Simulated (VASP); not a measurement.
# LiYP (P3m1) in VASP: notebook

Runs on LiYP. Level: PBE. Tasks: single point, relaxation of cell and atoms.

Everything below comes from runs of VASP 6.6.1. Logs are shortened: lines on timing, memory, paths and dates and some standing lists are left out, and cuts for length are marked.

## 1. The cell of the first run

The structure is trigonal, space group P3m1 (No. 156). Conventional cell: a = 4.001 Å, b = 4.001 Å, c = 4.176 Å, α = 90.00°, β = 90.00°, γ = 120.00°. Within 3.1 Å of Li (site symmetry 3m) lie 3 Y at 2.37 Å and 3 P at 2.84 Å. Within 2.7 Å of Y (site symmetry 3m) lie 2 P at 2.02 to 2.16 Å and 3 Li at 2.37 Å. Within 2.7 Å of P (site symmetry 3m) lie 2 Y at 2.02 to 2.16 Å.

## 2. Single point, PBE

INCAR

```
SYSTEM = LiYP
PREC     = Accurate       ! precision mode
ENCUT    = 520            ! plane-wave cutoff, eV
EDIFF    = 1E-6           ! SCF threshold, eV
ISMEAR   = 0              ! smearing method
SIGMA    = 0.1            ! smearing width, eV
LREAL    = .FALSE.        ! projectors in reciprocal space
LASPH    = .TRUE.         ! aspherical terms in the spheres
NELM     = 100            ! most SCF steps
ALGO     = Normal         ! electronic algorithm
ISIF     = 2              ! what is computed and relaxed
LWAVE    = .FALSE.        ! write WAVECAR
LCHARG   = .FALSE.        ! write CHGCAR
GGA      = PE             ! functional
NBANDS   = 16             ! bands
```

KPOINTS

```
Automatic mesh
0
G
  6 6 4
  0 0 0
```

POSCAR

```
LiYP
1.0
    4.0011883100      0.0000000000      0.0000000000
   -2.0005941600      3.4651307300      0.0000000000
    0.0000000000      0.0000000000      4.1761353400
Li Y P
1 1 1
Direct
    0.3333333300      0.6666666700      0.9332856600
    0.6666666700      0.3333333300      0.0556466900
    0.6666666700      0.3333333300      0.5394316200
```

Potentials or basis: VASP PAW PBE potentials, release 64 (Li_sv, Y_sv, P).

Started as:

```console
cat potpaw_PBE.64/Li_sv/POTCAR potpaw_PBE.64/Y_sv/POTCAR potpaw_PBE.64/P/POTCAR > POTCAR
mpirun -np 1 vasp_std > vasp.out
```

OUTCAR:

```text
SYSTEM = LiYP
   PREC = Accurate
   ENCUT = 520
   EDIFF = 1E-6
   ISMEAR = 0
   LREAL = .FALSE.
   LASPH = .TRUE.
   NELM = 100
   ISIF = 2
   GGA = PE

 ion  position               nearest neighbor table
   1  0.333  0.667  0.933-   2 2.37   2 2.37   2 2.37
   2  0.667  0.333  0.056-   3 2.02   3 2.16   1 2.37   1 2.37   1 2.37
   3  0.667  0.333  0.539-   2 2.02   2 2.16

  LATTYP: Found a hexagonal cell.
 ALAT       =     4.0011883100
 C/A-ratio  =     1.0437237682

  Lattice vectors:

 A1 = (   4.0011883100,   0.0000000000,   0.0000000000)
 A2 = (  -2.0005941600,   3.4651307300,   0.0000000000)
 A3 = (   0.0000000000,   0.0000000000,   4.1761353400)

Analysis of symmetry for initial positions (statically):
=====================================================================
 Subroutine PRICEL returns:
 Original cell was already a primitive cell.

 Routine SETGRP: Setting up the symmetry group for a
 hexagonal supercell.

 Subroutine GETGRP returns: Found  6 space group operations
 (whereof  6 operations were pure point group operations)
 out of a pool of 24 trial point group operations.

The static configuration has the point symmetry C_3v.

Analysis of symmetry for dynamics (positions and initial velocities):
=====================================================================
 Subroutine PRICEL returns:
 Original cell was already a primitive cell.

 Routine SETGRP: Setting up the symmetry group for a
 hexagonal supercell.

 Subroutine GETGRP returns: Found  6 space group operations
 (whereof  6 operations were pure point group operations)
 out of a pool of 24 trial point group operations.

The dynamic configuration has the point symmetry C_3v.

 Subroutine INISYM returns: Found  6 space group operations
 (whereof  6 operations are pure point group operations),
 and found     1 'primitive' translations

----------------------------------------------------------------------------------------

                                     Primitive cell

  volume of cell :      57.9006

  direct lattice vectors                    reciprocal lattice vectors
     4.001188310  0.000000000  0.000000000     0.249925753  0.144294701  0.000000000
    -2.000594160  3.465130730  0.000000000     0.000000000  0.288589400  0.000000000
     0.000000000  0.000000000  4.176135340     0.000000000  0.000000000  0.239455841

  length of vectors
     4.001188310  4.001188320  4.176135340     0.288589401  0.288589400  0.239455841

[... 82 lines left out ...]
   LREAL  =      F    real-space projection
   EDIFFG = 0.1E-04   stopping-criterion for IOM
   NSW    =      0    number of steps for IOM
   IBRION =     -1    ionic relax: 0-MD 1-quasi-New 2-CG
   NFREE  =      0    steps in history (QN), initial steepest desc. (CG)
   ISIF   =      2    stress and relaxation
   ISYM   =      2    0-nonsym 1-usesym 2-fastsym
   POTIM  = 0.5000    time-step for ionic-motion
   TEBEG  =    0.0;   TEEND  =   0.0 temperature during run
   PSTRESS=    0.0 pullay stress
   NELECT =      19.0000    total number of electrons
   NUPDOWN=      -1.0000    fix difference up-down
   EMIN   =  10.00;   EMAX   =-10.00  energy-range for DOS
   EFERMI =   0.00;   METHOD = LEGACY
   ISMEAR =     0;   SIGMA  =   0.10  broadening in eV -4-tet -1-fermi 0-gaus
   EFERMI_NEDOS =   21; number of points for ismear=-14 and -15
   IALGO  =     38    algorithm
   IMIX   =      4    mixing-type and parameters
     AMIX     =   0.40;   BMIX     =  1.00
     AMIX_MAG =   1.60;   BMIX_MAG =  1.00
  volume/ion in A,a.u.               =      19.30       130.24
  Fermi-wavevector in a.u.,A,eV,Ry     =   1.129185  2.133850 17.348217  1.275058
  Thomas-Fermi vector in A             =   2.265877
   LORBIT       =      0    0 simple, 1 ext, 2 COOP (PROOUT), +10 PAW based schemes
   GGA     = PE    functional components
   LHFCALC =     F    Hartree Fock is set to
   AEXX    =    0.0000 exact exchange contribution
   IVDW    =     0    specifies the selected vdW correction
   LEPSILON=     F    determine dielectric tensor
   LRPA    =     F    only Hartree local field effects (RPA)
 non-spin polarized calculation
 Gauss-broadening in eV      SIGMA  =   0.10
  energy-cutoff  :      520.00
  volume of cell :       57.90
 maximum number of plane-waves:      1578
 NGX is ok and might be reduce to    30
   NGX = 15   NGY = 15   NGZ = 15

 number of electron      19.0000010 magnetization

 Free energy of the ion-electron system (eV)
  ---------------------------------------------------
  ext. energy  EPLUGINS =         0.00000000
  ---------------------------------------------------
  free energy    TOTEN  =        -7.02104703 eV

  energy without entropy =       -7.00588640  energy(sigma->0) =       -7.01346671

 E-fermi :   3.7047     XC(G=0):  -9.4403

 val. band max:        3.6390830695   @ k =   0.3333   0.1667   0.5000
 cond. band min:       3.7540295614   @ k =   0.3333   0.1667   0.2500
 fundamental gap:      0.1149464919
 Fermi energy:         3.7047042775

 k-point     1 :       0.0000    0.0000    0.0000
  band No.  band energies     occupation
      1     -44.1503      2.00000
      2     -38.0707      2.00000
      3     -19.1537      2.00000
      4     -18.1932      2.00000
      5     -18.1932      2.00000
      6      -6.7328      2.00000
[... 433 lines left out ...]
      3     -19.4495      2.00000
      4     -18.3086      2.00000
      5     -18.2599      2.00000
      6      -3.0189      2.00000
[... 8 lines left out ...]
     15      10.0085      0.00000
     16      10.6836      0.00000

------------------------ aborting loop because EDIFF is reached ----------------------------------------

  FORCE on cell =-STRESS in cart. coord.  units (eV):
  Direction    XX          YY          ZZ          XY          YZ          ZX
  --------------------------------------------------------------------------------------
  -------------------------------------------------------------------------------------
  Total        5.6129701      5.6129701     38.6181459     -0.0000000      0.0000000      0.0000000
  in kB      155.3174069    155.3174076   1068.6089850     -0.0000002      0.0000000      0.0000000
  external PRESSURE =     459.7479332 kB  Pullay stress =       0.0000000 kB

 VOLUME and BASIS-vectors are now :
 -----------------------------------------------------------------------------
  energy-cutoff  :      520.00
  volume of cell :       57.90
      direct lattice vectors                 reciprocal lattice vectors
     4.001188310  0.000000000  0.000000000     0.249925753  0.144294701  0.000000000
    -2.000594160  3.465130730  0.000000000     0.000000000  0.288589400  0.000000000
     0.000000000  0.000000000  4.176135340     0.000000000  0.000000000  0.239455841

 POSITION                                       TOTAL-FORCE (eV/Angst)
 -----------------------------------------------------------------------------------
     -0.00000      2.31009      3.89753        -0.000000      0.000000     -2.280735
      2.00059      1.15504      0.23239         0.000000     -0.000000     -3.248738
      2.00059      1.15504      2.25274         0.000000      0.000000      5.529473
 -----------------------------------------------------------------------------------
    total drift:                               -0.000017      0.000010      0.000079

  FREE ENERGIE OF THE ION-ELECTRON SYSTEM (eV)
  ---------------------------------------------------
  free  energy   TOTEN  =        -7.0210470279 eV

  energy  without entropy=       -7.0058863990  energy(sigma->0) =       -7.01346671
```

OSZICAR:

```text
N       E                     dE             d eps       ncg     rms          rms(c)
DAV:   1     0.957709371108E+02    0.95771E+02   -0.91451E+03   768   0.114E+03
DAV:   2     0.768735592324E+00   -0.95002E+02   -0.91894E+02  1008   0.262E+02
DAV:   3    -0.790231105368E+01   -0.86710E+01   -0.85523E+01  1512   0.498E+01
DAV:   4    -0.808351156436E+01   -0.18120E+00   -0.18117E+00   872   0.931E+00
DAV:   5    -0.808922933135E+01   -0.57178E-02   -0.57176E-02  1288   0.136E+00    0.575E+01
DAV:   6    -0.699264761051E+01    0.10966E+01   -0.24656E+00   936   0.773E+00    0.341E+01
DAV:   7    -0.706344113967E+01   -0.70794E-01   -0.11731E+00  1064   0.510E+00    0.304E+00
DAV:   8    -0.702819009054E+01    0.35251E-01   -0.55737E-01   928   0.297E+00    0.471E+00
DAV:   9    -0.702189797477E+01    0.62921E-02   -0.42725E-02   936   0.102E+00    0.513E-01
DAV:  10    -0.702117215762E+01    0.72582E-03   -0.26780E-03   928   0.388E-01    0.170E-01
DAV:  11    -0.702107322530E+01    0.98932E-04   -0.12952E-03  1032   0.225E-01    0.932E-02
DAV:  12    -0.702105283242E+01    0.20393E-04   -0.34897E-04   944   0.103E-01    0.490E-02
DAV:  13    -0.702104745386E+01    0.53786E-05   -0.51660E-05   952   0.348E-02    0.169E-02
DAV:  14    -0.702104702785E+01    0.42601E-06   -0.42376E-06   936   0.124E-02
   1 F= -.70210470E+01 E0= -.70134667E+01  d E =-.151606E-01
```

Wall time 21 s (1 thread of Intel Xeon Platinum 8375C at 2.90GHz (Ice Lake), shared host); peak memory 0.19 GiB.

What came out:

| Quantity | Value |
| --- | --- |
| Free energy | -7.0210 eV |
| Largest force | 5.529 eV/Å |

Forces in eV/Å, atoms in the order of the input:
```
Li   0.000  0.000 -2.281
Y    0.000  0.000 -3.249
P    0.000  0.000  5.529
```

Caveat: the k points lie up to 0.38 Å⁻¹ apart; the cutoff is under 1.25 times the usual one of these potentials, so pressure, stress and relaxed cells hold a basis-set (Pulay) error; forces of over 1 eV/Å act on the atoms, so gaps and moduli don't describe the material at rest.

## 3. Relaxation of cell and atoms, PBE

INCAR

```
  PREC = Accurate
  ENCUT = 600
  EDIFF = 1E-6
  ISMEAR = 0
  SIGMA = 0.1
  LREAL = F
  LASPH = T
  NELM = 60
  ALGO = Normal
  ISIF = 3
  LWAVE = F
  LCHARG = F
  GGA = PE
  IBRION = 2
  NSW = 90
  EDIFFG = -0.04
```

KPOINTS

```
regular mesh
0
Gamma
  6 6 4
```

POSCAR is that of step 2.

Potentials or basis: VASP PAW PBE potentials, release 64 (Li_sv, Y_sv, P).

Started as:

```console
cat potpaw_PBE.64/Li_sv/POTCAR potpaw_PBE.64/Y_sv/POTCAR potpaw_PBE.64/P/POTCAR > POTCAR
mpirun -np 1 vasp_std > vasp.out
```

OUTCAR:

```text
PREC = Accurate
   ENCUT = 600
   EDIFF = 1E-6
   ISMEAR = 0
   LREAL = F
   LASPH = T
   NELM = 60
   ISIF = 3
   GGA = PE
   IBRION = 2
   NSW = 90
   EDIFFG = -0.04

 ion  position               nearest neighbor table
   1  0.333  0.667  0.933-   2 2.37   2 2.37   2 2.37
   2  0.667  0.333  0.056-   3 2.02   3 2.16   1 2.37   1 2.37   1 2.37
   3  0.667  0.333  0.539-   2 2.02   2 2.16

  LATTYP: Found a hexagonal cell.
 ALAT       =     4.0011883100
 C/A-ratio  =     1.0437237682

  Lattice vectors:

 A1 = (   4.0011883100,   0.0000000000,   0.0000000000)
 A2 = (  -2.0005941600,   3.4651307300,   0.0000000000)
 A3 = (   0.0000000000,   0.0000000000,   4.1761353400)

Analysis of symmetry for initial positions (statically):
[... 677 lines left out ...]
--------------------------------------- Ionic step       18  -------------------------------------------

 number of electron      18.9999991 magnetization

------------------------ aborting loop because EDIFF is reached ----------------------------------------
[... 69 lines left out ...]
--------------------------------------- Ionic step       20  -------------------------------------------

 number of electron      18.9999991 magnetization

 Free energy of the ion-electron system (eV)
  ---------------------------------------------------
  ext. energy  EPLUGINS =         0.00000000
  ---------------------------------------------------
  free energy    TOTEN  =       -14.58044014 eV

  energy without entropy =      -14.56599149  energy(sigma->0) =      -14.57321582

 E-fermi :   1.7148     XC(G=0):  -8.1974

 val. band max:        1.7038292246   @ k =   0.5000   0.0000   0.5000
 cond. band min:       1.7177839678   @ k =   0.1667  -0.0000   0.0000
 fundamental gap:      0.0139547432
 Fermi energy:         1.7148432144

 k-point     1 :       0.0000    0.0000    0.0000
  band No.  band energies     occupation
      1     -43.2141      2.00000
      2     -41.2288      2.00000
      3     -21.2882      2.00000
      4     -21.2882      2.00000
      5     -21.0055      2.00000
      6      -7.4264      2.00000
      7       0.0231      2.00000
      8       0.7032      2.00000
      9       1.9554      0.00067
     10       1.9554      0.00067
     11       3.4016      0.00000
     12       3.4016      0.00000
     13       4.2987      0.00000
[... 396 lines left out ...]
  FREE ENERGIE OF THE ION-ELECTRON SYSTEM (eV)
  ---------------------------------------------------
  free  energy   TOTEN  =       -14.5804401395 eV

  energy  without entropy=      -14.5659914933  energy(sigma->0) =      -14.57321582

 reached required accuracy - stopping structural energy minimisation
```

CONTCAR:

```text
LiYP
   1.00000000000000
     4.2638406236479947   -0.0000000000988249    0.0000000000000000
    -2.1319203172377996    3.6925943068517944   -0.0000000000000000
    -0.0000000000000000    0.0000000000000000    5.2590755121168238
  Li              Y               P
     1     1     1
Direct
     0.3333333300000021    0.6666666699999979    0.6793618895388863
     0.6666666699999979    0.3333333300000021    0.1743359143706481
     0.6666666699999979    0.3333333300000021    0.6746661660904736

  0.00000000E+00  0.00000000E+00  0.00000000E+00
  0.00000000E+00  0.00000000E+00  0.00000000E+00
  0.00000000E+00  0.00000000E+00  0.00000000E+00
```

Wall time 4.5 min (1 thread of Intel Xeon Platinum 8375C at 2.90GHz (Ice Lake), shared host); peak memory 0.21 GiB.

Results:

```
Free energy                            : -14.5804 eV
Relaxed volume                         : 27.60 Å³/atom
Relaxed cell                           : a = 4.264 Å, b = 4.264 Å, c = 5.259 Å, α = 90.00°, β = 90.00°, γ = 120.00°
Space group after relaxing (to 0.05 Å) : P3m1 (No. 156)
Energy gained by relaxing              : 2519.5 meV/atom
Ionic steps                            : 20
Pressure after relaxing                : 0.0 GPa
Largest force after relaxing           : 0.036 eV/Å
```

Forces on the atoms (eV/Å):
```
Li   0.000  0.000 -0.036
Y    0.000  0.000  0.026
P    0.000  0.000  0.010
```

Stress tensor (GPa, compression positive):
```
 0.07  0.00  0.00
 0.00  0.07  0.00
 0.00  0.00 -0.03
```

Step by step:
```tsv
step	energy change (eV)	largest force (eV/Å)	pressure (GPa)	volume (Å³)
1	0.0000	5.5297	45.98	57.90
2	-2.7922	2.7326	-3.88	111.56
3	-3.9209	4.3904	5.02	80.90
4	-4.9081	2.6579	-2.36	93.42
5	-5.0185	2.4227	-4.02	99.29
6	-5.8026	3.0488	0.50	96.15
7	-5.8100	3.4070	1.33	95.70
8	-6.5179	1.6299	0.88	97.06
9	-6.7440	1.9218	1.92	98.50
10	-7.1796	1.0892	-2.43	102.75
11	-7.1955	0.9209	-3.24	103.64
12	-7.3493	0.6415	-2.64	98.06
13	-7.5284	0.2679	-0.45	87.13
14	-7.5354	0.5013	0.42	84.33
15	-7.5357	0.4503	0.22	84.91
16	-7.5553	0.2006	-0.38	83.49
17	-7.5553	0.2106	-0.35	83.55
18	-7.5584	0.0415	0.10	82.66
19	-7.5584	0.0419	0.10	82.66
20	-7.5586	0.0364	0.04	82.80
```

Final structure:
```
CELL_PARAMETERS angstrom
4.26384 0.00000 0.00000
-2.13192 3.69259 0.00000
0.00000 0.00000 5.25908
ATOMIC_POSITIONS crystal
Li 0.33333 0.66667 0.67936
Y 0.66667 0.33333 0.17434
P 0.66667 0.33333 0.67467
```

Levels at points of the mesh, in eV from the Fermi level:
```csv
k point,band 7,band 8,band 9,band 10,band 11,band 12,band 13
"(0.00, 0.00, 0.00)",-1.69,-1.01,0.24,0.24,1.69,1.69,2.58
"(0.50, 0.00, 0.00)",-2.17,-0.50,-0.14,-0.13,0.66,2.23,2.78
"(0.00, 0.00, 0.50)",-3.51,-0.97,-0.43,-0.43,1.82,1.82,3.74
"(0.50, 0.00, 0.50)",-2.54,-2.46,-1.08,-0.01,0.82,3.51,3.87
```

Caveat: the k points lie up to 0.30 Å⁻¹ apart in the final cell; the cutoff is under 1.25 times the usual one of these potentials, so pressure, stress and relaxed cells hold a basis-set (Pulay) error; the volume moved by over 15 % at a fixed basis, so the end points are rough.
